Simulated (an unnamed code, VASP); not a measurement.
Given: the input of a run of VASP 6.6.1 on Cr.

Contents of POSCAR:

```
Cr
1.0
   -1.4844496776      1.4844496776      1.4844496776
    1.4844496776     -1.4844496776      1.4844496776
    1.4844496776      1.4844496776     -1.4844496776
Cr
1
Direct
    0.0000000000      0.0000000000      0.0000000000
```

INCAR.step1

```
SYSTEM = Cr
PREC = Accurate
ENCUT = 520
EDIFF = 1E-5
ISMEAR = -1
SIGMA = 0.05
LREAL = .False.
LASPH = .True.
NELM = 150
ALGO = Normal
ISIF = 2
LWAVE = .True.
ISPIN = 2
MAGMOM = 3
LORBIT = 11
LMAXMIX = 4
GGA = PE
NBANDS = 16
```

INCAR.step2

```
SYSTEM = Cr
PREC = Accurate
ENCUT = 520
EDIFF = 1E-6
ISMEAR = -1
SIGMA = 0.05
LREAL = .False.
LASPH = .True.
NELM = 150
ALGO = Normal
ISIF = 2
LWAVE = .False.
LCHARG = .True.
ISPIN = 2
MAGMOM = 3
LORBIT = 11
LMAXMIX = 4
GGA = B5
LHFCALC = .True.
AEXX = 0.5
ALDAX = 0.5
AGGAX = 0.5
AGGAC = 1.0
ALDAC = 0.0
PRECFOCK = Normal
LELF = .True.
LVHAR = .True.
ISTART = 1
NBANDS = 16
```

File KPOINTS:

```
Automatic mesh
0
Gamma
  6 6 6
  0 0 0
```

Potentials or basis: VASP PAW PBE potentials, release 64 (Cr_pv).

Run with:

```bash
$ cat potpaw_PBE.64/Cr_pv/POTCAR > POTCAR
$ cp INCAR.step1 INCAR
$ mpirun -np 1 vasp_std > vasp.out
$ cp INCAR.step2 INCAR
$ mpirun -np 1 vasp_std > vasp.out
```

Question: Translate it to the unnamed code. Potentials there: unnamed-code PAW.

Answer: As run (the cutoff follows the program's own potentials):

Contents of input.yaml:

```yaml
crystal:
  lattice:
    - [-1.4844496776, 1.4844496776, 1.4844496776]
    - [1.4844496776, -1.4844496776, 1.4844496776]
    - [1.4844496776, 1.4844496776, -1.4844496776]
  atoms:
    - { symbol: Cr, position: [0.0, 0.0, 0.0], spin: 3.0 }
hamiltonian:
  xc: { name: BHLYP }
  pseudopotentials: { kind: paw }
magnetization:
  spin_polarized: true
kpoints:
  mp_grid: { grid: [6, 6, 6] }
scf:
  occupations: { method: fermi_dirac, width: 0.05 }
output:
  forces: true
  stress: true
  eigenvalues: true
```

Potentials or basis: unnamed-code PAW.

Command:

```sh
$ dft run input.yaml --threads 2 --pin off --max-ram 5632MiB --backend cpu --events-out ev --progress --plain --runs-dir out
```

Both were run:

|  | VASP | unnamed code | unnamed code less VASP |
| --- | --- | --- | --- |
| gap on the k mesh at the Fermi level (eV) | none | none | - |
| net moment per atom (μB) | 0.06 | 0.06 | 0.000 |
| size of the moment on the site where the two differ most (μB) | 0.06 | 0.07 | +0.004 |

VASP's potentials were made for PBE, not for BHLYP. Site moments also hang on the region over which each program counts them. A gap of «none» marks a metal or a gap that the smearing closes. VASP's potentials hold 12 valence electrons a cell and the unnamed code's 14, so a difference there can come from the potentials and not from the codes.

The k mesh is coarse, so the values compare programs but aren't converged. Noted on the unnamed code's run: the magnetic or orbital state may not be the lowest.

Time and hardware:

- unnamed code: 15 s of wall time on 2 threads of an Arm Neoverse V2, started by `dft run input.yaml --threads 2 --pin off --max-ram 5632MiB --backend cpu --events-out ev --progress --plain --runs-dir out`.

Each time is that of a single run on a host shared with other jobs, which can slow it. A time includes anything else that the run computed. The unnamed code was a development build.
